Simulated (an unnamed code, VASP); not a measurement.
**One calculation of CaSe, two programs**

File POSCAR:

```
CaSe
1.0
    3.6475066661      0.0000000000      0.0000000000
    0.0000000000      3.6475066661      0.0000000000
    0.0000000000      0.0000000000      3.6475066661
Ca Se
1 1
Direct
    0.0000000000      0.0000000000      0.0000000000
    0.5000000000      0.5000000000      0.5000000000
```

INCAR.step1

```
  PREC = Accurate
  ENCUT = 520
  EDIFF = 1E-5
  ISMEAR = 0
  SIGMA = 0.01
  LREAL = F
  LASPH = T
  NELM = 100
  ALGO = Normal
  ISIF = 2
  LWAVE = T
  GGA = PE
  NBANDS = 15
```

File INCAR.step2:

```
  PREC = Accurate
  ENCUT = 520
  EDIFF = 1E-7
  ISMEAR = 0
  SIGMA = 0.01
  LREAL = F
  LASPH = T
  NELM = 100
  ALGO = Normal
  ISIF = 2
  LWAVE = F
  LCHARG = T
  GGA = PE
  LHFCALC = T
  HFSCREEN = 0.2079
  PRECFOCK = Normal
  LELF = T
  LVHAR = T
  ISTART = 1
  NBANDS = 15
```

File KPOINTS:

```
regular mesh
0
Gamma
  6 6 6
```

Input for the unnamed code:

```yaml
crystal:
  lattice:
    - [3.6475066661, 0.0, 0.0]
    - [0.0, 3.6475066661, 0.0]
    - [0.0, 0.0, 3.6475066661]
  atoms:
    - { symbol: Ca, position: [0.0, 0.0, 0.0] }
    - { symbol: Se, position: [0.5, 0.5, 0.5] }
kpoints:
  mp_grid: { grid: [6, 6, 6] }
  band_path:
    path:
      - [0.0, 0.0, 0.0]
      - [0.0, 0.5, 0.0]
      - [0.5, 0.5, 0.0]
      - [0.5, 0.5, 0.5]
      - [0.0, 0.5, 0.5]
    npoints: 1
hamiltonian:
  xc: hse06
scf:
  occupations: { method: fixed }
  n_extra_bands: 4
output:
  forces: true
  stress: true
  eigenvalues: true
  write_density: true
  write_potential: true
  elf: true
  volumetric_format: npy
```

Change from the starting cell: hydrostatic strain +0.3%.

Alike in both runs: task single point; functional HSE06; k mesh 6 × 6 × 6; no spin polarisation.

```csv
,VASP,unnamed code
version,VASP 6.6.1,unnamed code
potentials or method,"VASP PAW PBE potentials, release 64 (Ca_sv, Se)","plane waves, PAW"
plane-wave cutoff (eV),520,420
occupations,"gaussian, width 0.01 eV",fixed
valence electrons in the cell,16,26
```

|  | VASP | unnamed code | unnamed code less VASP |
| --- | --- | --- | --- |
| gap on the k mesh at the Fermi level (eV) | 1.57 | 1.56 | -0.013 |
| pressure (GPa) | -0.4 | -0.4 | -0.04 |

VASP's potentials hold 16 valence electrons a cell and the unnamed code's 26, so a difference there can come from the potentials and not from the codes. The unnamed code's warnings: stress exchange threshold loose, stress scf threshold loose.

Run times:

- unnamed code: 53 s of wall time on 4 threads (processor not recorded), started by `dft run input.yaml --threads 4 --pin off --max-ram 3686MiB --backend cpu --events-out ev --progress --plain --runs-dir out`.

Each run was timed once on a shared host, so it is rough. A run may also have computed things that aren't shown. The unnamed code was a development build. These times show the scale of the cost.
